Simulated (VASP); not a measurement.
# CrAgSe2 (R3m) in VASP: notebook

Runs on CrAgSe2. Level: LDA+U. Tasks: single point.

All numbers are computed with VASP 6.6.1; they aren't measurements. Logs are shortened: lines on timing, memory, paths and dates and some standing lists are left out, and cuts for length are marked.

## Step 1: The cell of the first run

It takes space group R3m (No. 160, trigonal). Conventional cell: a = 3.682 Å, b = 3.682 Å, c = 21.230 Å, α = 90.00°, β = 90.00°, γ = 120.00°. Within 3.2 Å of Cr (site symmetry 3m) lie 6 Se at 2.46 to 2.59 Å and 1 Ag at 3.14 Å. Within 3.3 Å of Ag (site symmetry 3m) lie 4 Se at 2.46 to 2.85 Å and 1 Cr at 3.14 Å. Within 3.3 Å of Se (site symmetry 3m) lie 1 Ag at 2.46 Å and 3 Cr at 2.59 Å. Within 3.2 Å of Se (site symmetry 3m) lie 3 Cr at 2.46 Å and 3 Ag at 2.85 Å.

## Step 2: Single point, LDA+U, collinear spin, ferromagnetic start

The input, INCAR:

```
ALGO     = Normal         # electronic algorithm
EDIFF    = 1E-6           # SCF threshold, eV
ENCUT    = 520            # plane-wave cutoff, eV
GGA      = CA             # functional
ISIF     = 2              # what is computed and relaxed
ISMEAR   = 0              # smearing method
ISPIN    = 2              # spin polarisation
LASPH    = True           # aspherical terms in the spheres
LCHARG   = True           # write CHGCAR
LDAU     = True           # DFT+U
LDAUJ    = 0.7 0 0      
LDAUL    = 2 -1 -1        # shell
LDAUPRINT= 1            
LDAUTYPE = 1            
LDAUU    = 4 0 0          # U, eV
LELF     = True           # ELF
LMAXMIX  = 4              # l up to which the mixer works
LORBIT   = 11             # projections on sites
LREAL    = False          # projectors in reciprocal space
LVHAR    = True         
LWAVE    = False          # write WAVECAR
MAGMOM   = 3 0 0 0        # initial moments
NBANDS   = 30             # bands
NELM     = 150            # most SCF steps
PREC     = Accurate       # precision mode
SIGMA    = 0.05           # smearing width, eV
```

The input, KPOINTS:

```
k-points
0
Gamma
  6 6 6
```

The input, POSCAR:

```
CrAgSe2
1.0
    1.8409991200      1.0629013400      7.0766712400
   -1.8409991200      1.0629013400      7.0766712400
    0.0000000000     -2.1258026800      7.0766712400
Cr Ag Se
1 1 2
Direct
    0.0000000000      0.0000000000      0.0000000000
    0.1480000000      0.1480000000      0.1480000000
    0.2640000000      0.2640000000      0.2640000000
    0.7250000000      0.7250000000      0.7250000000
```

Potentials or basis: VASP PAW LDA potentials, release 64 (Cr_pv, Ag, Se).

On the command line:

```
$ cat potpaw_LDA.64/Cr_pv/POTCAR potpaw_LDA.64/Ag/POTCAR potpaw_LDA.64/Se/POTCAR > POTCAR
$ mpirun -np 1 vasp_std > vasp.out
```

OUTCAR:

```text
EDIFF = 1E-6
   ENCUT = 520
   GGA = CA
   ISIF = 2
   ISMEAR = 0
   ISPIN = 2
   LASPH = True
   LORBIT = 11
   LREAL = False
   NELM = 150
   PREC = Accurate

 ion  position               nearest neighbor table
   1  0.000  0.000  0.000-   4 2.46   4 2.46   4 2.46   3 2.59   3 2.59   3 2.59   2 3.14
   2  0.148  0.148  0.148-   3 2.46   4 2.85   4 2.85   4 2.85   1 3.14
   3  0.264  0.264  0.264-   2 2.46   1 2.59   1 2.59   1 2.59
   4  0.725  0.725  0.725-   1 2.46   1 2.46   1 2.46   2 2.85   2 2.85   2 2.85

  LATTYP: Found a trigonal (rhomboedric) cell.
 ALAT       =     7.3890671169
 COS(alpha) =     0.8758467947

  Lattice vectors:

 A1 = (   1.8409991200,   1.0629013400,   7.0766712400)
 A2 = (  -1.8409991200,   1.0629013400,   7.0766712400)
 A3 = (   0.0000000000,  -2.1258026800,   7.0766712400)

Analysis of symmetry for initial positions (statically):
=====================================================================
 Subroutine PRICEL returns:
 Original cell was already a primitive cell.

 Routine SETGRP: Setting up the symmetry group for a
 trigonal (rhombohedral) supercell.

 Subroutine GETGRP returns: Found  6 space group operations
 (whereof  6 operations were pure point group operations)
 out of a pool of 12 trial point group operations.

The static configuration has the point symmetry C_3v.

Analysis of symmetry for dynamics (positions and initial velocities):
=====================================================================
 Subroutine PRICEL returns:
 Original cell was already a primitive cell.

 Routine SETGRP: Setting up the symmetry group for a
 trigonal (rhombohedral) supercell.

 Subroutine GETGRP returns: Found  6 space group operations
 (whereof  6 operations were pure point group operations)
 out of a pool of 12 trial point group operations.

The dynamic configuration has the point symmetry C_3v.

[... 183 lines left out ...]
  o =  0.2232  v =  0.0000  0.0000  0.0000  0.0000  0.0000  0.5728  0.0000 -0.0000  0.8197 -0.0000      0.0000  0.0000  0.0000  0.0000  0.0000  0.0000  0.0000  0.0000  0.0000  0.0000
  o =  0.2232  v =  0.0000  0.0000  0.0000  0.0000  0.0000  0.0000  0.8197  0.0000  0.0000  0.5728      0.0000  0.0000  0.0000  0.0000  0.0000  0.0000  0.0000  0.0000  0.0000  0.0000
  o =  0.4167  v =  0.5549  0.0000 -0.0000  0.8319  0.0000  0.0000  0.0000  0.0000  0.0000  0.0000      0.0000  0.0000  0.0000  0.0000  0.0000  0.0000  0.0000  0.0000  0.0000  0.0000
  o =  0.4167  v =  0.0000  0.8319 -0.0000  0.0000  0.5549  0.0000  0.0000  0.0000  0.0000  0.0000      0.0000  0.0000  0.0000  0.0000  0.0000  0.0000  0.0000  0.0000  0.0000  0.0000
  o =  0.9062  v = -0.8319  0.0000 -0.0000  0.5549  0.0000  0.0000  0.0000  0.0000  0.0000  0.0000      0.0000  0.0000  0.0000  0.0000  0.0000  0.0000  0.0000  0.0000  0.0000  0.0000
  o =  0.9062  v =  0.0000  0.5549  0.0000  0.0000 -0.8319  0.0000  0.0000  0.0000  0.0000  0.0000      0.0000  0.0000  0.0000  0.0000  0.0000  0.0000  0.0000  0.0000  0.0000  0.0000
  o =  0.9064  v =  0.0000  0.0000 -1.0000 -0.0000 -0.0000  0.0000  0.0000  0.0000  0.0000  0.0000      0.0000  0.0000  0.0000  0.0000  0.0000  0.0000  0.0000  0.0000  0.0000  0.0000

 number of electron      34.9999997 magnetization       2.9999755

 Free energy of the ion-electron system (eV)
  ---------------------------------------------------
  ext. energy  EPLUGINS =         0.00000000
  ---------------------------------------------------
  free energy    TOTEN  =       -21.31475828 eV

  energy without entropy =      -21.31475823  energy(sigma->0) =      -21.31475825

 E-fermi :   5.3316     XC(G=0): -10.6034

 val. band max:        5.1818372720   @ k =   0.0000   0.0000   0.0000
 cond. band min:       5.4883584616   @ k =   0.5000   0.1667   0.1667
 fundamental gap:      0.3065211896
 Fermi energy:         5.3315967317

 spin component 1

 k-point     1 :       0.0000    0.0000    0.0000
  band No.  band energies     occupation
      1     -38.9466      1.00000
      2     -38.9466      1.00000
      3     -38.9466      1.00000
      4      -9.2567      1.00000
      5      -7.7137      1.00000
      6      -1.2957      1.00000
[... 1529 lines left out ...]
     28      14.3443      0.00000
     29      15.2149      0.00000

 [... further k-points ...]

 [bands above 29 left out]

------------------------ aborting loop because EDIFF is reached ----------------------------------------

  FORCE on cell =-STRESS in cart. coord.  units (eV):
  Direction    XX          YY          ZZ          XY          YZ          ZX
  --------------------------------------------------------------------------------------
  -------------------------------------------------------------------------------------
  Total       -0.7863190     -0.7863190     -1.8574291      0.0000000      0.0000000      0.0000000
  in kB      -15.1629105    -15.1629106    -35.8175616      0.0000000      0.0000000      0.0000000
  external PRESSURE =     -22.0477942 kB  Pullay stress =       0.0000000 kB

 VOLUME and BASIS-vectors are now :
 -----------------------------------------------------------------------------
  energy-cutoff  :      520.00
  volume of cell :       83.09
      direct lattice vectors                 reciprocal lattice vectors
     1.840999120  1.062901340  7.076671240     0.271591656  0.156803515  0.047103125
    -1.840999120  1.062901340  7.076671240    -0.271591656  0.156803515  0.047103125
     0.000000000 -2.125802680  7.076671240     0.000000000 -0.313607031  0.047103125

 POSITION                                       TOTAL-FORCE (eV/Angst)
 -----------------------------------------------------------------------------------
      0.00000      0.00000      0.00000         0.000000     -0.000000     -1.827798
      0.00000      0.00000      3.14204         0.000000      0.000000     -0.441488
      0.00000      0.00000      5.60472         0.000000     -0.000000      0.910980
      0.00000      0.00000     15.39176         0.000000     -0.000000      1.358306
 -----------------------------------------------------------------------------------
    total drift:                                0.000000     -0.000000     -0.000461

  FREE ENERGIE OF THE ION-ELECTRON SYSTEM (eV)
  ---------------------------------------------------
  free  energy   TOTEN  =       -21.3147582756 eV

  energy  without entropy=      -21.3147582340  energy(sigma->0) =      -21.31475825

 total charge

# of ion       s       p       d       tot
------------------------------------------
    1        0.285   6.271   4.088  10.643
    2        0.336   0.216   9.242   9.794
    3        1.449   2.378   0.038   3.865
    4        1.449   2.426   0.046   3.920
--------------------------------------------------
tot          3.518  11.290  13.413  28.222

 magnetization (x)

# of ion       s       p       d       tot
------------------------------------------
    1        0.036   0.031   2.983   3.049
    2       -0.002  -0.001  -0.005  -0.008
    3       -0.004  -0.103   0.005  -0.101
    4       -0.003  -0.065   0.011  -0.058
--------------------------------------------------
tot          0.027  -0.138   2.993   2.882
```

Run time: 7.6 min. Hardware: 1 thread of Intel Xeon Platinum 8375C at 2.90GHz (Ice Lake), shared host; peak memory 0.42 GiB.

Results:

| Quantity | Value |
| --- | --- |
| Free energy | -21.3148 eV |
| Pressure | -2.2 GPa |
| Largest force | 1.828 eV/Å |
| Band gap on the k mesh | 0.31 eV, indirect (least direct gap 1.07 eV) |
| Net moment | 3.00 μB per cell |
| Site moments | Cr +3.05; Ag -0.01; Se -0.10, -0.06 μB |
| Valence electrons inside the program's atomic spheres | Cr 10.64; Ag 9.79; Se 3.87, 3.92 |

Forces in eV/Å, atoms in the order of the input:
```
Cr   0.000  0.000 -1.828
Ag   0.000  0.000 -0.441
Se   0.000  0.000  0.911
Se   0.000  0.000  1.358
```

Levels at points of the mesh, in eV from the valence-band top:
Spin up:
```tsv
k point	band 15	band 16	band 17	band 18	band 19	band 20	band 21	band 22	band 23	band 24
(0.00, 0.00, 0.00)	-2.48	-2.48	-1.10	-0.01	-0.01	1.21	2.06	2.06	3.57	4.84
(0.50, 0.00, 0.00)	-2.52	-2.45	-2.20	-2.02	-1.59	0.90	1.66	3.54	3.59	4.32
(0.50, 0.50, 0.00)	-2.54	-2.43	-2.00	-1.99	-1.67	1.65	2.04	2.13	2.58	3.57
(0.50, 0.50, 0.50)	-2.36	-2.36	-1.64	-0.33	-0.33	2.23	2.23	3.43	3.57	4.20
```
Spin down:
```csv
k point,band 14,band 15,band 16,band 17,band 18,band 19
"(0.00, 0.00, 0.00)",-1.37,0.00,0.00,1.07,1.88,1.88
"(0.50, 0.00, 0.00)",-2.44,-2.08,-1.48,1.31,2.38,2.55
"(0.50, 0.50, 0.00)",-2.23,-1.66,-1.65,0.82,2.56,2.69
"(0.50, 0.50, 0.50)",-2.29,-0.31,-0.31,1.86,1.86,2.61
```

Eigenvalues of the final occupation matrices:
```
    site  spin  trace               eigenvalues
site 1 d     1   3.55  0.42 0.42 0.91 0.91 0.91
site 1 d     2   0.56  0.04 0.04 0.04 0.22 0.22
```

Caveat: a cell with one magnetic atom can't hold antiferromagnetic order, which such compounds often take; forces of over 1 eV/Å act on the atoms, so gaps and moduli don't describe the material at rest.

## Step 3: Single point, LDA+U, collinear spin, ferrimagnetic start

The input, INCAR:

```
PREC = Accurate
ENCUT = 520
EDIFF = 1E-7
ISMEAR = 0
SIGMA = 0.05
LREAL = False
LASPH = True
NELM = 150
ALGO = Normal
ISIF = 2
LWAVE = False
LCHARG = False
ISPIN = 2
MAGMOM = 3.22 -0.02 -0.15 -0.09
LORBIT = 11
LMAXMIX = 4
LDAU = True
LDAUTYPE = 1
LDAUL = 2 -1 -1
LDAUU = 4 0 0
LDAUJ = 0.7 0 0
LDAUPRINT = 1
NBANDS = 30
```

The input, KPOINTS:

```
regular mesh
0
Gamma
  6 6 6
```

POSCAR is that of step 2.

Potentials or basis: VASP PAW LDA potentials, release 64 (Cr_pv, Ag, Se).

On the command line:

```
$ cat potpaw_LDA.64/Cr_pv/POTCAR potpaw_LDA.64/Ag/POTCAR potpaw_LDA.64/Se/POTCAR > POTCAR
$ mpirun -np 1 vasp_std > vasp.out
```

Wall time 7.8 min (1 thread of Intel Xeon Platinum 8375C at 2.90GHz (Ice Lake), shared host); peak memory 0.43 GiB.

Results (log left out):

| Property | Result |
| --- | --- |
| Free energy | -21.3148 eV |
| Pressure | -2.2 GPa |
| Largest force | 1.828 eV/Å |
| Band gap on the k mesh | 0.31 eV, indirect (least direct gap 1.07 eV) |
| Net moment | 3.00 μB per cell |
| Site moments | Cr +3.05; Ag -0.01; Se -0.10, -0.06 μB |
| Valence electrons inside the program's atomic spheres | Cr 10.64; Ag 9.79; Se 3.87, 3.92 |

Forces in eV/Å, atoms in the order of the input:
```
Cr   0.000  0.000 -1.828
Ag   0.000  0.000 -0.441
Se   0.000  0.000  0.911
Se   0.000  0.000  1.358
```

Stress tensor (GPa, compression positive):
```
-1.52  0.00  0.00
 0.00 -1.52  0.00
 0.00  0.00 -3.59
```

Levels at points of the mesh, in eV from the valence-band top:
Spin up:
```tsv
k point	band 17	band 18	band 19	band 20	band 21	band 22
(0.00, 0.00, 0.00)	-1.10	-0.01	-0.01	1.21	2.06	2.06
(0.50, 0.00, 0.00)	-2.20	-2.02	-1.59	0.90	1.66	3.54
(0.50, 0.50, 0.00)	-2.00	-1.99	-1.67	1.65	2.04	2.13
(0.50, 0.50, 0.50)	-1.64	-0.33	-0.33	2.23	2.23	3.43
```
Spin down:
| k point | band 13 | band 14 | band 15 | band 16 | band 17 | band 18 | band 19 | band 20 |
| --- | --- | --- | --- | --- | --- | --- | --- | --- |
| (0.00, 0.00, 0.00) | -2.50 | -1.37 | 0.00 | 0.00 | 1.07 | 1.88 | 1.88 | 2.51 |
| (0.50, 0.00, 0.00) | -2.62 | -2.44 | -2.08 | -1.48 | 1.31 | 2.38 | 2.55 | 3.04 |
| (0.50, 0.50, 0.00) | -2.34 | -2.23 | -1.66 | -1.65 | 0.82 | 2.56 | 2.69 | 2.70 |
| (0.50, 0.50, 0.50) | -2.29 | -2.29 | -0.31 | -0.31 | 1.86 | 1.86 | 2.61 | 3.61 |

Eigenvalues of the final occupation matrices:
```
    site  spin  trace               eigenvalues
site 1 d     1   3.55  0.42 0.42 0.91 0.91 0.91
site 1 d     2   0.56  0.04 0.04 0.04 0.22 0.22
```

Caveat: a cell with one magnetic atom can't hold antiferromagnetic order, which such compounds often take; forces of over 1 eV/Å act on the atoms, so gaps and moduli don't describe the material at rest. A k mesh can miss the band edges.
